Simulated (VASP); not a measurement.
Write the native input for VASP 6.6.1 that does the following.

```
Task                   : relaxation of cell and atoms
Functional             : PBEsol
Potentials or basis    : VASP PAW PBE potentials, release 64 (Rh_pv)
Cutoff                 : 500 eV
k mesh                 : 24 × 24 × 24
Occupations            : gaussian, width 0.1 eV
Spin                   : no spin polarisation
Dipole correction      : no
Further INCAR settings : ALGO = Normal; EDIFF = 1e-07; IBRION = 2; EDIFFG = -0.01; NSW = 100; ISIF = 3
```

The structure of Rh lies in POSCAR:

```
Rh
1.0
    0.0000000000      2.2489703955      4.7638701722
    1.3287629553      0.0000000000      4.7638701722
    1.3287629553      2.2489703955      0.0000000000
Rh
2
Direct
    0.8716650950      0.8716650950      0.1283349050
    0.1283349050      0.1283349050      0.8716650950
```

One way to write it, as run:

INCAR

```
SYSTEM = Rh
  PREC = Accurate
  ENCUT = 500
  EDIFF = 1E-7
  ISMEAR = 0
  SIGMA = 0.1
  LREAL = .FALSE.
  LASPH = .TRUE.
  NELM = 120
  ALGO = Normal
  ISIF = 3
  LWAVE = .FALSE.
  LCHARG = .FALSE.
  GGA = PS
  IBRION = 2
  NSW = 100
  EDIFFG = -0.01
  GGA_COMPAT = .FALSE.
  NELMIN = 4
  KPAR = 4
```

KPOINTS

```
Automatic mesh
0
G
  24 24 24
  0 0 0
```

Potentials or basis: VASP PAW PBE potentials, release 64 (Rh_pv).

Launch:

```console
$ cat potpaw_PBE.64/Rh_pv/POTCAR > POTCAR
$ mpirun -np 4 vasp_std > vasp.out
```

It gave:

* Relaxed volume: 14.22 Å³/atom
* Relaxed cell: a = 5.273 Å, b = 4.945 Å, c = 2.615 Å, α = 82.23°, β = 68.33°, γ = 29.44°
* Space group after relaxing (to 0.1 Å): Fmmm (No. 69)
* Energy gained by relaxing: 0.5 meV/atom
* Ionic steps: 5
* Pressure after relaxing: 0.0 GPa
* Largest force after relaxing: 0.006 eV/Å
* Band gap on the k mesh: zero (bands 15 and 16 overlap by 2.31 eV)

Caveat: the PAW data sets were made with another functional, which shifts forces and pressure a little.

It took 26 min on 4 MPI ranks on Oxide Virtual Turin-like Processor, on a shared host, peak memory 0.84 GiB a rank.
